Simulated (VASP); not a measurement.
# Zr5B in VASP: relaxation of the atoms with PBEsol

Aim: the relaxation of the atoms of Zr5B with PBEsol.

All numbers are computed with VASP 6.6.1; they aren't measurements. Logs are shortened: lines on timing, memory, paths and dates and some standing lists are left out, and cuts for length are marked.

### Step 1. The cell of the first run

The cell holds a slab with vacuum, 6 atoms: a = 3.521 Å, b = 3.521 Å, c = 26.042 Å, α = 90.00°, β = 90.00°, γ = 90.00°.

### Step 2. Relaxation of the atoms, PBEsol

The input, INCAR:

```
ALGO = Normal ; DIPOL = 0.5 0.5 0.499
EDIFF = 1E-7 ; EDIFFG = -0.03
ENCUT = 450 ; GGA = PS
GGA_COMPAT = False ; IBRION = 2
IDIPOL = 3 ; ISIF = 2
ISMEAR = 0 ; LASPH = True
LCHARG = False ; LDIPOL = True
LREAL = False ; LWAVE = False
NELM = 120 ; NELMDL = -8
NELMIN = 4 ; NSW = 90
PREC = Accurate ; SIGMA = 0.1
```

The input, KPOINTS:

```
k-points
0
Gamma
  8 8 1
```

The input, POSCAR:

```
Zr5B
1.0
    3.5210548567      0.0000000000      0.0000000000
    0.0000000000      3.5210548567      0.0000000000
    0.0000000000      0.0000000000     26.0421097133
Zr B
5 1
Selective dynamics
Direct
    0.5000000000      0.5000000000      0.3263944471  F F F
    0.0000000000      0.0000000000      0.3939975502  F F F
    0.5000000000      0.5000000000      0.4604863381  T T T
    0.0000000000      0.0000000000      0.5271905631  T T T
    0.5000000000      0.5000000000      0.5920664182  T T T
    0.5000000000      0.5000000000      0.6919047197  T T T
```

Potentials or basis: VASP PAW PBE potentials, release 64 (Zr_sv, B).

Launch:

```sh
> cat potpaw_PBE.64/Zr_sv/POTCAR potpaw_PBE.64/B/POTCAR > POTCAR
> mpirun -np 1 vasp_std > vasp.out
```

OUTCAR:

```text
EDIFF = 1E-7
   EDIFFG = -0.03
   ENCUT = 450
   GGA = PS
   IBRION = 2
   ISIF = 2
   ISMEAR = 0
   LASPH = True
   LREAL = False
   NELM = 120
   NELMDL = -8
   NELMIN = 4
   NSW = 90
   PREC = Accurate

 ion  position               nearest neighbor table
   1  0.500  0.500  0.326-   2 3.05   2 3.05   2 3.05   2 3.05   3 3.49
   2  0.000  0.000  0.394-   3 3.03   3 3.03   3 3.03   3 3.03   1 3.05   1 3.05   1 3.05   1 3.05
                             4 3.47
   3  0.500  0.500  0.460-   2 3.03   2 3.03   2 3.03   2 3.03   4 3.04   4 3.04   4 3.04   4 3.04
                             5 3.43   1 3.49
   4  0.000  0.000  0.527-   5 3.01   5 3.01   5 3.01   5 3.01   3 3.04   3 3.04   3 3.04   3 3.04
                             2 3.47
   5  0.500  0.500  0.592-   6 2.60   4 3.01   4 3.01   4 3.01   4 3.01   3 3.43
   6  0.500  0.500  0.692-   5 2.60

  LATTYP: Found a simple tetragonal cell.
 ALAT       =     3.5210548567
 C/A-ratio  =     7.3961101923

  Lattice vectors:

 A1 = (   3.5210548567,   0.0000000000,   0.0000000000)
 A2 = (   0.0000000000,   3.5210548567,   0.0000000000)
 A3 = (   0.0000000000,   0.0000000000,  26.0421097133)

Analysis of symmetry for initial positions (statically):
=====================================================================
 Subroutine PRICEL returns:
 Original cell was already a primitive cell.

 Routine SETGRP: Setting up the symmetry group for a
 simple tetragonal supercell.

 Subroutine GETGRP returns: Found  8 space group operations
 (whereof  8 operations were pure point group operations)
 out of a pool of 16 trial point group operations.

The static configuration has the point symmetry C_4v.

Analysis of symmetry for dynamics (positions and initial velocities):
=====================================================================
 Subroutine PRICEL returns:
 Original cell was already a primitive cell.

 Routine SETGRP: Setting up the symmetry group for a
 simple tetragonal supercell.

 Subroutine GETGRP returns: Found  8 space group operations
 (whereof  8 operations were pure point group operations)
 out of a pool of 16 trial point group operations.

The dynamic configuration has the point symmetry C_4v.

Analysis of constrained symmetry for selective dynamics:
=====================================================================
 Subroutine PRICEL returns:
 Original cell was already a primitive cell.

 Routine SETGRP: Setting up the symmetry group for a
 simple tetragonal supercell.

 Subroutine GETGRP returns: Found  8 space group operations
 (whereof  8 operations were pure point group operations)
 out of a pool of 16 trial point group operations.

The constrained configuration has the point symmetry C_4v.

 Subroutine INISYM returns: Found  8 space group operations
 (whereof  8 operations are pure point group operations),
 and found     1 'primitive' translations

----------------------------------------------------------------------------------------

                                     Primitive cell

  volume of cell :     322.8656

  direct lattice vectors                    reciprocal lattice vectors
     3.521054857  0.000000000  0.000000000     0.284005800  0.000000000  0.000000000
     0.000000000  3.521054857  0.000000000     0.000000000  0.284005800  0.000000000
     0.000000000  0.000000000 26.042109713     0.000000000  0.000000000  0.038399347

  length of vectors
     3.521054857  3.521054857 26.042109713     0.284005800  0.284005800  0.038399347

  position of ions in fractional coordinates (direct lattice)
     0.500000000  0.500000000  0.326394447
     0.000000000  0.000000000  0.393997550
     0.500000000  0.500000000  0.460486338
     0.000000000  0.000000000  0.527190563
     0.500000000  0.500000000  0.592066418
     0.500000000  0.500000000  0.691904720

  ion indices of the primitive-cell ions
[... 36 lines left out ...]
  0.000000  0.000000  0.000000      1.000000
  0.125000  0.000000  0.000000      4.000000
  0.250000  0.000000  0.000000      4.000000
  0.375000  0.000000  0.000000      4.000000
  0.500000  0.000000  0.000000      2.000000
  0.125000  0.125000  0.000000      4.000000
  0.250000  0.125000  0.000000      8.000000
  0.375000  0.125000  0.000000      8.000000
  0.500000  0.125000  0.000000      4.000000
  0.250000  0.250000  0.000000      4.000000
  0.375000  0.250000  0.000000      8.000000
  0.500000  0.250000  0.000000      4.000000
  0.375000  0.375000  0.000000      4.000000
  0.500000  0.375000  0.000000      4.000000
  0.500000  0.500000  0.000000      1.000000
   k-points           NKPTS =     15   k-points in BZ     NKDIM =     15   number of bands    NBANDS=     37
   number of dos      NEDOS =    301   number of ions     NIONS =      6
   total plane-waves  NPLWV = 103680
   dimension x,y,z NGX =    24 NGY =   24 NGZ =  180
   dimension x,y,z NGXF=    48 NGYF=   48 NGZF=  360
   ions per type =               5   1
   NGX,Y,Z   is equivalent  to a cutoff of  11.33, 11.33, 11.49 a.u.
   NGXF,Y,Z  is equivalent  to a cutoff of  22.66, 22.66, 22.98 a.u.
 SYSTEM =  unknown system
   PREC   = accura    normal or accurate (medium, high low for compatibility)
   ISTART =      0    job   : 0-new  1-cont  2-samecut
   ICHARG =      2    charge: 1-file 2-atom 10-const
   ISPIN  =      1    spin polarized calculation?
   LNONCOLLINEAR =      F non collinear calculations
   LSORBIT =      F    spin-orbit coupling
   LASPH  =      T    aspherical Exc in radial PAW
   ENCUT  =  450.0 eV  33.07 Ry    5.75 a.u.   6.09  6.09 45.04*2*pi/ulx,y,z
   NELM   =    120;   NELMIN=  4; NELMDL= -8     # of ELM steps
   EDIFF  = 0.1E-06   stopping-criterion for ELM
   LREAL  =      F    real-space projection
   EDIFFG = -.3E-01   stopping-criterion for IOM
   NSW    =     90    number of steps for IOM
   IBRION =      2    ionic relax: 0-MD 1-quasi-New 2-CG
   NFREE  =      1    steps in history (QN), initial steepest desc. (CG)
   ISIF   =      2    stress and relaxation
   ISYM   =      2    0-nonsym 1-usesym 2-fastsym
   POTIM  = 0.5000    time-step for ionic-motion
   TEBEG  =    0.0;   TEEND  =   0.0 temperature during run
   PSTRESS=    0.0 pullay stress
   NELECT =      63.0000    total number of electrons
   NUPDOWN=      -1.0000    fix difference up-down
   EMIN   =  10.00;   EMAX   =-10.00  energy-range for DOS
   EFERMI =   0.00;   METHOD = LEGACY
   ISMEAR =     0;   SIGMA  =   0.10  broadening in eV -4-tet -1-fermi 0-gaus
   EFERMI_NEDOS =   21; number of points for ismear=-14 and -15
   IALGO  =     38    algorithm
   IMIX   =      4    mixing-type and parameters
     AMIX     =   0.40;   BMIX     =  1.00
     AMIX_MAG =   1.60;   BMIX_MAG =  1.00
  volume/ion in A,a.u.               =      53.81       363.13
  Fermi-wavevector in a.u.,A,eV,Ry     =   0.949543  1.794375 12.267435  0.901631
  Thomas-Fermi vector in A             =   2.077835
   LORBIT       =      0    0 simple, 1 ext, 2 COOP (PROOUT), +10 PAW based schemes
   GGA     = PS    functional components
   LHFCALC =     F    Hartree Fock is set to
   AEXX    =    0.0000 exact exchange contribution
   IVDW    =     0    specifies the selected vdW correction
   LEPSILON=     F    determine dielectric tensor
   LRPA    =     F    only Hartree local field effects (RPA)
 conjugate gradient relaxation of ions
 non-spin polarized calculation
 Gauss-broadening in eV      SIGMA  =   0.10
  energy-cutoff  :      450.00
  volume of cell :      322.87
 maximum number of plane-waves:      7048
   NGX = 13   NGY = 13   NGZ = 91

 dipolmoment           0.000000      0.000000     -0.002908 electrons x Angstroem

--------------------------------------- Ionic step        1  -------------------------------------------

 number of electron      63.0000000 magnetization

 Free energy of the ion-electron system (eV)
  ---------------------------------------------------
  ext. energy  EPLUGINS =         0.00000000
  ---------------------------------------------------
  free energy    TOTEN  =       -45.22150205 eV

  energy without entropy =      -45.16660606  energy(sigma->0) =      -45.19405406

------------------------ aborting loop because EDIFF is reached ----------------------------------------

  FORCE on cell =-STRESS in cart. coord.  units (eV):
  Direction    XX          YY          ZZ          XY          YZ          ZX
  --------------------------------------------------------------------------------------
  -------------------------------------------------------------------------------------
  Total       -4.9259818     -4.9259818     -2.3789266      0.0000000      0.0000000      0.0000000
  in kB      -24.4445268    -24.4445268    -11.8051056      0.0000000      0.0000000      0.0000000
  external PRESSURE =     -20.2313864 kB  Pullay stress =       0.0000000 kB
[... 101 lines left out ...]
  FREE ENERGIE OF THE ION-ELECTRON SYSTEM (eV)
  ---------------------------------------------------
  free  energy   TOTEN  =       -45.4044973275 eV

  energy  without entropy=      -45.3555455776  energy(sigma->0) =      -45.38002145

[... ionic steps 4 to 7 ...]

--------------------------------------- Ionic step        8  -------------------------------------------

 number of electron      63.0000000 magnetization

------------------------ aborting loop because EDIFF is reached ----------------------------------------
[... 75 lines left out ...]
--------------------------------------- Ionic step       10  -------------------------------------------

 number of electron      62.9999999 magnetization

 dipolmoment           0.000000      0.000000      0.135806 electrons x Angstroem

 Free energy of the ion-electron system (eV)
  ---------------------------------------------------
  ext. energy  EPLUGINS =         0.00000000
  ---------------------------------------------------
  free energy    TOTEN  =       -45.42292934 eV

  energy without entropy =      -45.37304893  energy(sigma->0) =      -45.39798913

 E-fermi :   0.6347     XC(G=0):  -5.2400

 val. band max:        0.6323951125   @ k =   0.2500   0.2500   0.0000
 cond. band min:       0.6352828873   @ k =   0.3750   0.0000   0.0000
 fundamental gap:      0.0028877749
 Fermi energy:         0.6346515533

 k-point     1 :       0.0000    0.0000    0.0000
  band No.  band energies     occupation
      1     -48.3688      2.00000
      2     -47.8713      2.00000
      3     -47.5310      2.00000
      4     -47.4152      2.00000
      5     -47.2592      2.00000
      6     -26.5440      2.00000
[... 589 lines left out ...]
     36       1.7145      0.00000
     37       1.7145      0.00000

------------------------ aborting loop because EDIFF is reached ----------------------------------------

 vacuum level on the upper side and lower side of the slab       (xc-potential included)         0.963        -0.975

  FORCE on cell =-STRESS in cart. coord.  units (eV):
  Direction    XX          YY          ZZ          XY          YZ          ZX
  --------------------------------------------------------------------------------------
  -------------------------------------------------------------------------------------
  Total       -5.6668212     -5.6668212     -0.8122309      0.0000000      0.0000000      0.0000000
  in kB      -28.1208436    -28.1208436     -4.0305873      0.0000000      0.0000000      0.0000000
  external PRESSURE =     -20.0907582 kB  Pullay stress =       0.0000000 kB
[... 21 lines left out ...]
  FREE ENERGIE OF THE ION-ELECTRON SYSTEM (eV)
  ---------------------------------------------------
  free  energy   TOTEN  =       -45.4229293424 eV

  energy  without entropy=      -45.3730489252  energy(sigma->0) =      -45.39798913

 reached required accuracy - stopping structural energy minimisation

 vacuum level on the upper side and lower side of the slab         5.938         3.956
```

Run time: 40 min. Hardware: 1 thread of Intel Xeon Platinum 8488C (Sapphire Rapids), shared host; peak memory 0.4 GiB.

What came out:

```yaml
Free_energy: -45.4229 eV
Energy_gained_by_relaxing: 33.6 meV/atom
Ionic_steps: 10
Band_gap_on_the_k_mesh: zero (an odd number of electrons rules out a gap without spin polarisation)
```

The path:
```tsv
step	energy change (eV)	largest force on free atoms (eV/Å)	pressure (GPa)
1	0.0000	1.3432	-2.02
2	-0.1181	0.8258	-2.13
3	-0.1830	0.4277	-2.14
4	-0.1831	0.4085	-2.14
5	-0.1939	0.2385	-2.10
6	-0.1977	0.1430	-2.05
7	-0.1996	0.0935	-2.05
8	-0.2002	0.0850	-2.04
9	-0.2011	0.0510	-2.02
10	-0.2014	0.0287	-2.01
```

Final structure:
```
CELL_PARAMETERS angstrom
3.52105 0.00000 0.00000
0.00000 3.52105 0.00000
0.00000 0.00000 26.04211
ATOMIC_POSITIONS crystal
Zr 0.50000 0.50000 0.32639
Zr 0.00000 0.00000 0.39400
Zr 0.50000 0.50000 0.46218
Zr 0.00000 0.00000 0.52792
Zr 0.50000 0.50000 0.59728
B 0.50000 0.50000 0.68567
```

Levels at points of the mesh, in eV from the Fermi level:
| k point | band 27 | band 28 | band 29 | band 30 | band 31 | band 32 | band 33 | band 34 | band 35 | band 36 |
| --- | --- | --- | --- | --- | --- | --- | --- | --- | --- | --- |
| (0.00, 0.00, 0.00) | -1.81 | -1.66 | -0.36 | -0.09 | 0.32 | 0.98 | 0.98 | 1.14 | 1.14 | 1.31 |
| (0.50, 0.00, 0.00) | -1.32 | -0.43 | -0.43 | -0.38 | -0.29 | 0.10 | 0.45 | 0.54 | 0.65 | 1.22 |
| (0.50, 0.50, 0.00) | -1.01 | -0.79 | -0.79 | -0.60 | -0.50 | -0.50 | 0.15 | 0.15 | 0.99 | 1.08 |

Caveat: the PAW data sets were made with another functional, which shifts forces and pressure a little.
